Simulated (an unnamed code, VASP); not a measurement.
# PN in VASP and in the unnamed code

```
P N
1.0
     3.22452    0.00000    0.00000
     0.00000    4.03718    0.00000
     0.00000    0.00000    4.55978
P N
2 2
Direct
  0.50000 0.75000 0.43620
  0.50000 0.25000 0.93620
  0.50000 0.66667 0.00000
  0.50000 0.33333 0.50000
```

Alike in both runs: task relaxation of cell and atoms; functional PBE; k mesh 6 × 4 × 4; occupations gaussian, width 0.1 eV; no spin polarisation.

|  | VASP | unnamed code |
| --- | --- | --- |
| version | VASP 6.6.1 | unnamed code |
| potentials or method | VASP PAW PBE potentials, release 64 (P, N_h), cutoff 910 eV | scalar-relativistic, plane waves, PAW |
| valence electrons in the cell | 20 | 20 |

```csv
,VASP,unnamed code,unnamed code less VASP
relaxed volume (Å³/atom),17.59,20.34,+2.741
relaxed length of the cell vector where the two differ most in proportion (Å),4.622,5.254,+0.6317
```

One of these differences is far larger than is usual between the two programs; its cause wasn't traced.

The k mesh is coarse, so the values compare programs but aren't converged. Noted on VASP's run: the cutoff is under 1.25 times that of the potentials, so the pressure is a little rough; the volume moved by over 15 %.

Run times:

- unnamed code: 75 s of wall time on 1 thread of an Arm Neoverse V2, started by `dft run input.yaml --threads 1 --pin off --max-ram 2560MiB --backend cpu --events-out ev --progress --plain --runs-dir out`.

Each run was timed once on a shared host, so it is rough. The unnamed code's time covers its whole relaxation, of 19 steps. The unnamed code was a development build. These times show the scale of the cost.
